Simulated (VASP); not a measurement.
Runs of VASP 6.6.1 on MgSe. The structure is that of space group Fm-3m (No. 225), or close to it. The cells are those of the table. 

| level | cell | k mesh | cutoff (eV) | smearing | gap on the mesh (eV) | pressure (GPa) |
| --- | --- | --- | --- | --- | --- | --- |
| PBE | a = 3.870, b = 3.965, c = 3.965 Å, angles 58.4, 60.8, 60.8°, 2 atoms | 4 × 4 × 4 | 600 | gaussian 0.01 eV | 1.48 | -1.1 |
| PBE | a = 3.870 Å, angles 60.0°, 2 atoms | 4 × 4 × 4 | 600 | gaussian 0.01 eV | (c) | 1.5 |
| PBE | a = 3.870, b = 3.965, c = 3.965 Å, angles 58.4, 60.8, 60.8°, 2 atoms | 8 × 8 × 8 | 600 | fermi-dirac 0.02 eV | 1.51 | -1.5 |
| PBE | a = 3.870 Å, angles 60.0°, 2 atoms | 8 × 8 × 8 | 600 | fermi-dirac 0.02 eV | (d) | 1.1 |
| PBE | a = 3.982, b = 3.982, c = 3.870 Å, angles 60.9, 60.9, 58.1°, 2 atoms | 8 × 8 × 8 | 600 | fermi-dirac 0.02 eV | 1.48 | -1.8 |
| PBE | a = 3.982, b = 3.982, c = 3.870 Å, angles 60.9, 60.9, 58.1°, 2 atoms | 4 × 4 × 4 | 600 | gaussian 0.01 eV | 1.44 | -1.5 |
| r2SCAN | a = 3.651 Å, angles 60.0°, 2 atoms | 8 × 8 × 8 | 660 | gaussian 0.01 eV | 2.73 | 16.1 |
| PBE | a = 3.651 Å, angles 60.0°, 2 atoms | 8 × 8 × 8 | 600 | fermi-dirac 0.02 eV | (a) | (b) |

Alike in all rows: task single point; potentials or basis VASP PAW PBE potentials, release 64 (Mg, Se); no spin polarisation.

Problem. Fill in the values left out.

Solution. (a) 2.07; (b) 17.4; (c) 1.75; (d) 1.78.

Caveats: some runs use coarse meshes; the cell stands under pressure (at least some runs); the PAW data sets were made with another functional, which shifts forces and pressure a little (at least some runs).

A k mesh can miss the band edges, and the runs leave out spin-orbit coupling on Se.

Wall times with 2 atoms in the input: PBE single point (7 runs), 13 to 38 s each; r2SCAN single point, 1.9 min. They ran on one MPI rank of Intel Xeon 8259CL. Launch command: `mpirun -np 1 vasp_std > vasp.out`. The times give a sense of scale, and aren't a controlled comparison. The hosts were shared with other jobs.
